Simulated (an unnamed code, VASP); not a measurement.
One calculation of Hf, two programs

INCAR

```
SYSTEM = Hf
  ALGO = Fast
  EDIFF = 1E-6
  EDIFFG = -0.01
  ENCUT = 600
  GGA = RP
  IBRION = 2
  ISIF = 3
  ISMEAR = -1
  IVDW = 12
  LASPH = .True.
  LCHARG = .False.
  LREAL = .False.
  LWAVE = .False.
  NELM = 60
  NSW = 60
  PREC = Accurate
  SIGMA = 0.05
```

KPOINTS

```
k-points
0
Gamma
  10 10 10
  0 0 0
```

The input POSCAR:

```
Hf
1.0
   -1.8050000000      1.8050000000      1.8050000000
    1.8050000000     -1.8050000000      1.8050000000
    1.8050000000      1.8050000000     -1.8050000000
Hf
1
Direct
    0.0000000000      0.0000000000      0.0000000000
```

input.yaml

```yaml
crystal:
  lattice:
    - [-1.805, 1.805, 1.805]
    - [1.805, -1.805, 1.805]
    - [1.805, 1.805, -1.805]
  atoms:
    - { symbol: Hf, position: [0.0, 0.0, 0.0] }
hamiltonian:
  xc: rpbe
  pseudopotentials: { kind: paw }
  dispersion: d3bj
kpoints:
  mp_grid: { grid: [10, 10, 10] }
scf:
  occupations: { method: fermi_dirac, width: 0.05 }
output:
  forces: true
  stress: true
  eigenvalues: true
relax:
  f_tol: 0.01
  max_steps: 40
  cell: { stress_tol: 0.05 }
```

Alike in both runs: task relaxation of cell and atoms; functional RPBE; dispersion D3(BJ); k mesh 10 × 10 × 10; occupations fermi-dirac, width 0.05 eV; no spin polarisation.

|  | VASP | unnamed code |
| --- | --- | --- |
| version | VASP 6.6.1 | unnamed code |
| potentials or method | VASP PAW PBE potentials, release 64 (Hf_pv) | unnamed-code PAW |
| plane-wave cutoff (eV) | 600 | 420 |
| valence electrons in the cell | 10 | 26 |

```csv
,VASP,unnamed code,unnamed code less VASP
"gap on the k mesh at the Fermi level, each at its own relaxed structure (eV)",none,none,-
relaxed volume (Å³/atom),17.29,17.34,+0.046
relaxed cell length with the largest relative difference (Å),2.821,2.824,+0.0025
```

VASP's potentials were made for PBE, not for RPBE. A gap of «none» marks a metal or a gap that the smearing closes. VASP's potentials hold 10 valence electrons a cell and the unnamed code's 26, so a difference there can come from the potentials and not from the codes.

Spin-orbit coupling is off throughout. Noted on VASP's run: the volume moved by over 15 %. Noted on the unnamed code's run: the volume moved by over 15 %; the plane-wave basis is chosen anew once the cell has moved, so the energies of steps on either side of that aren't comparable.

Cost of the runs:

- unnamed code: 4.9 s of wall time on 2 threads of an Arm Neoverse V1, started by `dft run input.yaml --threads 2 --pin off --max-ram 5632MiB --backend cpu --events-out ev --progress --plain --runs-dir out`.

Each run was timed once on a shared host, so it is rough. The unnamed code's time covers its whole relaxation, of 6 steps. The unnamed code was a development build. These times show the scale of the cost.
